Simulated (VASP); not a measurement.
A run of VASP 6.6.1 is set up as follows.

INCAR

```
  PREC = Accurate
  ENCUT = 520
  EDIFF = 1E-6
  ISMEAR = 0
  SIGMA = 0.04
  LREAL = False
  LASPH = True
  NELM = 120
  ALGO = Normal
  ISIF = 2
  LWAVE = False
  LCHARG = False
  LDIPOL = True
  IDIPOL = 3
  DIPOL = 0.5 0.5 0.587
  GGA = PE
  IVDW = 12
  NBANDS = 30
  GGA_COMPAT = False
  NELMDL = -8
```

The input KPOINTS:

```
Automatic mesh
0
Gamma
  15 15 1
```

The input POSCAR:

```
Si2MoN4
1.0
    2.8939869520      0.0000000000      0.0000000000
   -1.4469934760      2.5062662187      0.0000000000
    0.0000000000      0.0000000000     28.4769216671
N Si Mo
4 2 1
Direct
    0.3333333333      0.6666666667      0.4644228925
    0.0000000000      1.0000000000      0.5434583046
    0.0000000000      1.0000000000      0.6306421177
    0.3333333333      0.6666666667      0.7096800509
    0.0000000000      1.0000000000      0.4834944233
    0.0000000000      1.0000000000      0.6917610966
    0.6666666667      0.3333333333      0.5871996109
```

Potentials or basis: VASP PAW PBE potentials, release 64 (N, Si, Mo_sv).

Launch:

```bash
$ cat potpaw_PBE.64/N/POTCAR potpaw_PBE.64/Si/POTCAR potpaw_PBE.64/Mo_sv/POTCAR > POTCAR
$ mpirun -np 1 vasp_std > vasp.out
```

Task: Predict the largest force.

Result: 1.392 eV/Å.

Task: What does it give for the band gap on the k mesh?

Result: 1.75 eV (least direct gap 2.08 eV).

Task: What does it give for the dispersion energy per atom?

Result: -0.265 eV.

Forces on the atoms (eV/Å):
```
N    0.000  0.000  0.508
N    0.000  0.000  0.821
N    0.000  0.000  0.187
N    0.000  0.000 -0.011
Si   0.000  0.000 -1.392
Si   0.000  0.000  0.010
Mo   0.000  0.000 -0.123
```

The PBE+D3(BJ) single point behind this (7 atoms in its input) took 5.5 min on one MPI rank of Intel Xeon 8481C. The host was shared with other jobs.
